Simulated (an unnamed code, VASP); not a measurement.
# Two plane-wave programs on H2CO2

Contents of INCAR:

```
PREC = Accurate ; ENCUT = 520
EDIFF = 1E-6 ; ISMEAR = 0
SIGMA = 0.005 ; LREAL = F
LASPH = T ; NELM = 120
ALGO = Normal ; ISIF = 2
LWAVE = F ; LCHARG = T
GGA = PE ; IVDW = 13
LELF = T ; LVHAR = T
NBANDS = 17 ; GGA_COMPAT = F
NELMDL = -8
```

The input KPOINTS:

```
regular mesh
0
Gamma
  1 1 1
```

The input POSCAR:

```
H2CO2
1.0
   12.6897444414      0.0000000000      0.0000000000
    0.0000000000     13.1897444414      0.0000000000
    0.0000000000      0.0000000000     13.6897444414
O C H
2 1 2
Direct
    0.5355372600      0.4988879000      0.4356316500
    0.4986836000      0.4094148200      0.5707088200
    0.4954191900      0.4883150500      0.5271778200
    0.5247817700      0.5684804400      0.4138650300
    0.4600623300      0.5592739300      0.5565533000
```

Input for the unnamed code:

```yaml
crystal:
  lattice:
    - [12.6897444414, 0.0, 0.0]
    - [0.0, 13.1897444414, 0.0]
    - [0.0, 0.0, 13.6897444414]
  atoms:
    - { symbol: O, position: [0.53553726, 0.4988879, 0.43563165] }
    - { symbol: C, position: [0.49541919, 0.48831505, 0.52717782] }
    - { symbol: O, position: [0.4986836, 0.40941482, 0.57070882] }
    - { symbol: H, position: [0.52478177, 0.56848044, 0.41386503] }
    - { symbol: H, position: [0.46006233, 0.55927393, 0.5565533] }
hamiltonian:
  xc: pbe
  dispersion: d4
kpoints:
  mp_grid: { grid: [1, 1, 1] }
scf:
  occupations: { method: gaussian, width: 0.005 }
  max_iter: 140
  lower_state_search: "off"
output:
  forces: true
```

Alike in both runs: task single point; functional PBE; dispersion D4; k mesh 1 × 1 × 1; occupations gaussian, width 0.005 eV; no spin polarisation.

|  | VASP | unnamed code |
| --- | --- | --- |
| version | VASP 6.6.1 | unnamed code |
| potentials or method | VASP PAW PBE potentials, release 64 (O, C, H) | scalar-relativistic, plane waves, PAW |
| plane-wave cutoff (eV) | 520 | 420 |
| valence electrons in the cell | 18 | 18 |

|  | VASP | unnamed code | unnamed code less VASP |
| --- | --- | --- | --- |
| rms of the force components (eV/Å) | 0.182 | 0.001 | -0.1816 |

One of these differences is far larger than is usual between the two programs; its cause wasn't traced.

Noted on VASP's run: the standard files for N, O and F lose accuracy on very short bonds.

Time and hardware:

- unnamed code: 1.9 s of wall time on 1 NVIDIA H100 GPU, with 2 threads of an AMD EPYC 7R13 (Zen 3).

Each time is that of a single run on a shared host, so it is rough. A time includes anything else that the run computed. The unnamed code was a development build. These times show the scale of the cost.
